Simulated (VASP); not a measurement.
Here is a VASP 6.6.1 calculation.

The input INCAR:

```
  ALGO = Normal
  EDIFF = 1E-6
  ENCUT = 500
  GGA = PE
  GGA_COMPAT = F
  ISIF = 2
  ISMEAR = 0
  LASPH = T
  LCHARG = F
  LREAL = F
  LWAVE = F
  NBANDS = 22
  NELM = 120
  PREC = Accurate
  SIGMA = 0.2
```

KPOINTS

```
k-points
0
Gamma
  4 4 4
```

Contents of POSCAR:

```
BP2
1.0
   -2.9632740167      2.9632740167      2.9327452535
    2.9632740167     -2.9632740167      2.9327452535
    2.9632740167      2.9632740167     -2.9327452535
B P
2 4
Direct
    0.5352135243      0.0352135243      0.5000000000
    0.0352135243      0.5352135243      0.5000000000
    0.2852467203      1.0047024306      0.7194557103
    0.2852467203      0.5657910101      0.2805442897
    1.0047024306      0.2852467203      0.7194557103
    0.5657910101      0.2852467203      0.2805442897
```

Potentials or basis: VASP PAW PBE potentials, release 64 (B, P).

Launch:

```sh
$ cat potpaw_PBE.64/B/POTCAR potpaw_PBE.64/P/POTCAR > POTCAR
$ mpirun -np 1 vasp_std > vasp.out
```

(1) What does it give for the band gap on the k mesh?

(2) Estimate the largest force.

(3) What does it give for the pressure?

Answers

(1) zero (bands 13 and 14 overlap by 2.24 eV).

(2) 0.004 eV/Å.

(3) 0.0 GPa.

Caveat: the k points lie up to 0.38 Å⁻¹ apart, too coarse for converged energies and pressures of a metal.

Cost: the PBE single point behind this (6 atoms in its input) took 19 s of wall time on one MPI rank of Intel Xeon 8481C. The host was shared with other jobs.
